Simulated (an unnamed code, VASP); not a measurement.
Al in VASP and in the unnamed code

```
CELL_PARAMETERS angstrom
0.00000 2.81947 2.81947
2.81947 0.00000 2.81947
2.81947 2.81947 0.00000
ATOMIC_POSITIONS crystal
Al 0.12500 0.12500 0.12500
Al 0.87500 0.87500 0.87500
```

Alike in both runs: task relaxation of cell and atoms; functional PBE; k mesh 10 × 10 × 10; occupations fermi-dirac, width 0.1 eV; no spin polarisation.

|  | VASP | unnamed code |
| --- | --- | --- |
| version | VASP 6.6.1 | unnamed code |
| potentials or method | VASP PAW PBE potentials, release 64 (Al), cutoff 600 eV | plane waves (420 eV) with PAW, scalar-relativistic |
| valence electrons in the cell | 6 | 6 |

```csv
,VASP,unnamed code,unnamed code less VASP
relaxed volume (Å³/atom),27.64,27.64,+0.005
relaxed length of the cell vector where the two differ most in proportion (Å),4.276,4.276,+0.0002
```

Noted on VASP's run: the volume moved by over 15 %.
